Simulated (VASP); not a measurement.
# H3C2Cl in VASP: single point with PBE+D3(BJ)

Aim: the single point of H3C2Cl with PBE+D3(BJ).

Everything below comes from runs of VASP 6.6.1. Logs are shortened: lines on timing, memory, paths and dates and some standing lists are left out, and cuts for length are marked.

## Step 1: The cell of the first run

The cell holds a disordered packing, 24 atoms: a = 7.851 Å, b = 7.851 Å, c = 7.851 Å, α = 90.00°, β = 90.00°, γ = 90.00°.

## Step 2: Single point, PBE+D3(BJ)

Contents of INCAR:

```
SYSTEM = H3C2Cl
PREC = Accurate
ENCUT = 520
EDIFF = 1E-6
ISMEAR = -1
SIGMA = 0.05
LREAL = .False.
LASPH = .True.
NELM = 120
ALGO = Normal
ISIF = 2
LWAVE = .False.
LCHARG = .False.
GGA = PE
IVDW = 12
NBANDS = 54
GGA_COMPAT = .False.
```

Contents of KPOINTS:

```
Automatic mesh
0
Gamma
  1 1 1
  0 0 0
```

Contents of POSCAR:

```
H3C2Cl
1.0
    7.8514240000      0.0000000000      0.0000000000
    0.0000000000      7.8514240000      0.0000000000
    0.0000000000      0.0000000000      7.8514240000
Cl H C
4 12 8
Direct
    0.1852402825      0.2464138989      0.5228478299
    0.6813795816      0.2882024968      0.2610227138
    1.0059449088      0.6109974445      0.0948235632
    0.1512209760      0.0522962459      0.0462081783
    0.3276857803      0.3298892023      0.5443598512
    0.8351223931      0.3458735638      0.2340339791
    0.9845347799      0.7050950248      0.2268633053
    0.0451765183      0.1006951096     -0.0807878927
    0.5705461837      0.7822530028      0.0510990108
    0.3883371984      0.9317290723      0.4173765167
    0.7692235192      0.9017854596      0.4255915870
    1.1139380576      0.7896147247      0.6495636970
    0.9104717819      0.3099692489      0.6401259186
    0.6714450780      0.0754767543      0.9114524958
    0.3167196167      0.5940196326      0.9226097075
    0.5912558028      0.4508863615      0.6231990528
    0.4463903618      0.8778280220      0.3028877309
    0.5209882946      0.8297220988      0.1784389685
    0.9971566941      0.8210357764      0.5875494687
    0.8761977445      0.8535012247      0.4986993442
    0.7546783870      0.1484571461      0.8227934194
    0.8198640145      0.2511391564      0.7265815730
    0.5096909809      0.4897328179      0.7342234988
    0.4145362676      0.5580898446      0.8362432089
```

Potentials or basis: VASP PAW PBE potentials, release 64 (Cl, H, C).

Command:

```console
$ cat potpaw_PBE.64/Cl/POTCAR potpaw_PBE.64/H/POTCAR potpaw_PBE.64/C/POTCAR > POTCAR
$ mpirun -np 1 vasp_gam > vasp.out
```

OUTCAR:

```text
SYSTEM = H3C2Cl
   PREC = Accurate
   ENCUT = 520
   EDIFF = 1E-6
   ISMEAR = -1
   LREAL = .False.
   LASPH = .True.
   NELM = 120
   ISIF = 2
   GGA = PE
   IVDW = 12
 IVDW          = 12

 ion  position               nearest neighbor table
   1  0.185  0.246  0.523-   5 1.31
   2  0.681  0.288  0.261-   6 1.31
   3  0.006  0.611  0.095-   7 1.28
   4  0.151  0.052  0.046-   8 1.35
   5  0.328  0.330  0.544-   1 1.31
   6  0.835  0.346  0.234-   2 1.31
[... 8 lines left out ...]
  15  0.317  0.594  0.923-  24 1.06
  16  0.591  0.451  0.623-  23 1.12
  17  0.446  0.878  0.303-  10 1.09  18 1.20
  18  0.521  0.830  0.178-   9 1.14  17 1.20
  19  0.997  0.821  0.588-  12 1.07  20 1.21
  20  0.876  0.854  0.499-  11 1.09  19 1.21
  21  0.755  0.148  0.823-  14 1.11  22 1.22
  22  0.820  0.251  0.727-  13 1.09  21 1.22
  23  0.510  0.490  0.734-  16 1.12  24 1.22
  24  0.415  0.558  0.836-  15 1.06  23 1.22

  LATTYP: Found a simple cubic cell.
 ALAT       =     7.8514240000

  Lattice vectors:

 A1 = (   7.8514240000,   0.0000000000,   0.0000000000)
 A2 = (   0.0000000000,   7.8514240000,   0.0000000000)
 A3 = (   0.0000000000,   0.0000000000,   7.8514240000)

Analysis of symmetry for initial positions (statically):
=====================================================================
 Subroutine PRICEL returns:
 Original cell was already a primitive cell.

 Routine SETGRP: Setting up the symmetry group for a
 simple cubic supercell.

 Subroutine GETGRP returns: Found  1 space group operations
 (whereof  1 operations were pure point group operations)
 out of a pool of 48 trial point group operations.

The static configuration has the point symmetry C_1 .

Analysis of symmetry for dynamics (positions and initial velocities):
=====================================================================
 Subroutine PRICEL returns:
 Original cell was already a primitive cell.

 Routine SETGRP: Setting up the symmetry group for a
 simple cubic supercell.

 Subroutine GETGRP returns: Found  1 space group operations
 (whereof  1 operations were pure point group operations)
 out of a pool of 48 trial point group operations.

The dynamic configuration has the point symmetry C_1 .

 Subroutine INISYM returns: Found  1 space group operations
 (whereof  1 operations are pure point group operations),
 and found     1 'primitive' translations

----------------------------------------------------------------------------------------

                                     Primitive cell

  volume of cell :     483.9999

  direct lattice vectors                    reciprocal lattice vectors
     7.851424000  0.000000000  0.000000000     0.127365431  0.000000000  0.000000000
     0.000000000  7.851424000  0.000000000     0.000000000  0.127365431  0.000000000
     0.000000000  0.000000000  7.851424000     0.000000000  0.000000000  0.127365431

  length of vectors
     7.851424000  7.851424000  7.851424000     0.127365431  0.127365431  0.127365431

  position of ions in fractional coordinates (direct lattice)
     0.185240282  0.246413899  0.522847830
     0.681379582  0.288202497  0.261022714
     0.005944909  0.610997445  0.094823563
     0.151220976  0.052296246  0.046208178
     0.327685780  0.329889202  0.544359851
     0.835122393  0.345873564  0.234033979
[... 16 lines left out ...]
     0.509690981  0.489732818  0.734223499
     0.414536268  0.558089845  0.836243209

  ion indices of the primitive-cell ions
   primitive index   ion index
                 1           1
                 2           2
                 3           3
                 4           4
                 5           5
                 6           6
[... 16 lines left out ...]
                23          23
                24          24

----------------------------------------------------------------------------------------

 KPOINTS: Automatic mesh

Automatic generation of k-mesh.
 Grid dimensions read from file:
 generate k-points for:    1    1    1

 Generating k-lattice:

  Cartesian coordinates                     Fractional coordinates (reciprocal lattice)
     0.127365431  0.000000000  0.000000000     1.000000000  0.000000000  0.000000000
     0.000000000  0.127365431  0.000000000     0.000000000  1.000000000  0.000000000
     0.000000000  0.000000000  0.127365431     0.000000000  0.000000000  1.000000000

  Length of vectors
     0.127365431  0.127365431  0.127365431

  Shift w.r.t. Gamma in fractional coordinates (k-lattice)
     0.000000000  0.000000000  0.000000000

 Subroutine IBZKPT returns following result:
 ===========================================

 Found      1 irreducible k-points:

 Following reciprocal coordinates:
            Coordinates               Weight
  0.000000  0.000000  0.000000      1.000000
   k-points           NKPTS =      1   k-points in BZ     NKDIM =      1   number of bands    NBANDS=     54
   number of dos      NEDOS =    301   number of ions     NIONS =     24
   total plane-waves  NPLWV = 216000
   dimension x,y,z NGX =    60 NGY =   60 NGZ =   60
   dimension x,y,z NGXF=   120 NGYF=  120 NGZF=  120
   ions per type =               4  12   8
   NGX,Y,Z   is equivalent  to a cutoff of  12.70, 12.70, 12.70 a.u.
   NGXF,Y,Z  is equivalent  to a cutoff of  25.41, 25.41, 25.41 a.u.
 SYSTEM =  H3C2Cl
   PREC   = accura    normal or accurate (medium, high low for compatibility)
   ISTART =      0    job   : 0-new  1-cont  2-samecut
   ICHARG =      2    charge: 1-file 2-atom 10-const
   ISPIN  =      1    spin polarized calculation?
   LNONCOLLINEAR =      F non collinear calculations
   LSORBIT =      F    spin-orbit coupling
   LASPH  =      T    aspherical Exc in radial PAW
   ENCUT  =  520.0 eV  38.22 Ry    6.18 a.u.  14.60 14.60 14.60*2*pi/ulx,y,z
   NELM   =    120;   NELMIN=  2; NELMDL= -5     # of ELM steps
   EDIFF  = 0.1E-05   stopping-criterion for ELM
   LREAL  =      F    real-space projection
   EDIFFG = 0.1E-04   stopping-criterion for IOM
   NSW    =      0    number of steps for IOM
   IBRION =     -1    ionic relax: 0-MD 1-quasi-New 2-CG
   NFREE  =      0    steps in history (QN), initial steepest desc. (CG)
   ISIF   =      2    stress and relaxation
   ISYM   =      2    0-nonsym 1-usesym 2-fastsym
   POTIM  = 0.5000    time-step for ionic-motion
   TEBEG  =    0.0;   TEEND  =   0.0 temperature during run
   PSTRESS=    0.0 pullay stress
   NELECT =      72.0000    total number of electrons
   NUPDOWN=      -1.0000    fix difference up-down
   EMIN   =  10.00;   EMAX   =-10.00  energy-range for DOS
   EFERMI =   0.00;   METHOD = LEGACY
   ISMEAR =    -1;   SIGMA  =   0.05  broadening in eV -4-tet -1-fermi 0-gaus
   EFERMI_NEDOS =   21; number of points for ismear=-14 and -15
   IALGO  =     38    algorithm
   IMIX   =      4    mixing-type and parameters
     AMIX     =   0.40;   BMIX     =  1.00
     AMIX_MAG =   1.60;   BMIX_MAG =  1.00
  volume/ion in A,a.u.               =      20.17       136.09
  Fermi-wavevector in a.u.,A,eV,Ry     =   0.867436  1.639216 10.237629  0.752444
  Thomas-Fermi vector in A             =   1.985969
   LORBIT       =      0    0 simple, 1 ext, 2 COOP (PROOUT), +10 PAW based schemes
   GGA     = PE    functional components
   LHFCALC =     F    Hartree Fock is set to
   AEXX    =    0.0000 exact exchange contribution
   IVDW    =    12    specifies the selected vdW correction
   LEPSILON=     F    determine dielectric tensor
   LRPA    =     F    only Hartree local field effects (RPA)
 non-spin polarized calculation
  energy-cutoff  :      520.00
  volume of cell :      484.00
 maximum number of plane-waves:      6567
 NGX is ok and might be reduce to    60

 number of electron      72.0000005 magnetization

 Free energy of the ion-electron system (eV)
  ---------------------------------------------------
  ext. energy  EPLUGINS =         0.00000000
  ---------------------------------------------------
  free energy    TOTEN  =      -116.25177230 eV

  energy without entropy =     -116.25177230  energy(sigma->0) =     -116.25177230

 E-fermi :  -2.4925     XC(G=0):  -5.9437

 val. band max:       -3.7608426534   @ k =   0.0000   0.0000   0.0000
 cond. band min:       1.3930697606   @ k =   0.0000   0.0000   0.0000
 fundamental gap:      5.1539124140
 Fermi energy:        -2.4925433349

 k-point     1 :       0.0000    0.0000    0.0000
  band No.  band energies     occupation
      1     -18.1207      2.00000
      2     -18.1020      2.00000
      3     -17.8393      2.00000
      4     -17.3601      2.00000
      5     -15.7355      2.00000
      6     -15.6555      2.00000
[... 40 lines left out ...]
     47       3.2086      0.00000
     48       3.6426      0.00000
 [bands above 48 left out]

------------------------ aborting loop because EDIFF is reached ----------------------------------------

 Edisp (eV)   -1.14465

 E8    (eV) :    -0.3019

  FORCE on cell =-STRESS in cart. coord.  units (eV):
  Direction    XX          YY          ZZ          XY          YZ          ZX
  --------------------------------------------------------------------------------------
  -------------------------------------------------------------------------------------
  Total      -2.97284    -1.74574    -5.51381    -0.26275     0.07079     1.48439
  in kB      -9.84095    -5.77890   -18.25228    -0.86976     0.23433     4.91377
  external pressure =      -11.29 kB  Pullay stress =        0.00 kB

 VOLUME and BASIS-vectors are now :
 -----------------------------------------------------------------------------
  energy-cutoff  :      520.00
  volume of cell :      484.00
      direct lattice vectors                 reciprocal lattice vectors
     7.851424000  0.000000000  0.000000000     0.127365431  0.000000000  0.000000000
     0.000000000  7.851424000  0.000000000     0.000000000  0.127365431  0.000000000
     0.000000000  0.000000000  7.851424000     0.000000000  0.000000000  0.127365431

 POSITION                                       TOTAL-FORCE (eV/Angst)
 -----------------------------------------------------------------------------------
      1.45440      1.93470      4.10510         0.608180      0.064970     -0.159148
      5.34980      2.26280      2.04940         0.385764      0.142429      0.020086
      0.04668      4.79720      0.74450        -0.099659     -0.317628     -0.154838
      1.18730      0.41060      0.36280        -0.791666      0.440627     -1.133856
      2.57280      2.59010      4.27400        -0.439511     -0.090946      0.081231
      6.55690      2.71560      1.83750        -0.390430     -0.053434      0.004577
[... 16 lines left out ...]
      4.00180      3.84510      5.76470         0.323330      0.424039     -1.154913
      3.25470      4.38180      6.56570         0.480002     -0.824613     -0.841464
 -----------------------------------------------------------------------------------
    total drift:                               -0.000206     -0.000611      0.000207

  FREE ENERGIE OF THE ION-ELECTRON SYSTEM (eV)
  ---------------------------------------------------
  free  energy   TOTEN  =      -117.3964260264 eV

  energy  without entropy=     -117.3964260263  energy(sigma->0) =     -117.39642603
```

It took 48 s on 1 thread of Intel Xeon 8481C, shared host; peak memory 0.45 GiB.

Results:

| Quantity | Value |
| --- | --- |
| Free energy | -117.3964 eV |
| Pressure | -1.1 GPa |
| Largest force | 2.980 eV/Å |
| Dispersion energy per atom | -0.048 eV |

Forces on the atoms (eV/Å):
```
Cl   0.608  0.065 -0.159
Cl   0.386  0.142  0.020
Cl  -0.100 -0.318 -0.155
Cl  -0.792  0.441 -1.134
H   -0.440 -0.091  0.081
H   -0.390 -0.053  0.005
H    0.038  0.205  0.267
H    0.675 -0.332  1.008
H   -0.521  0.557  1.838
H    0.246 -0.351 -0.622
H    0.227 -0.315  0.219
H    0.045 -0.086  0.278
H   -0.550  0.108  0.291
H    0.881  0.672 -0.808
H   -0.147  0.242  0.435
H   -0.795  0.389  1.458
C   -0.569  0.708  1.516
C    0.878 -0.989 -2.671
C    0.408 -0.228 -0.200
C   -0.634  0.523 -0.423
C   -0.966 -0.179  0.628
C    0.709 -0.709  0.124
C    0.323  0.424 -1.155
C    0.480 -0.825 -0.841
```

Caveat: the k points lie up to 0.80 Å⁻¹ apart, too coarse for converged energies, forces and pressures.
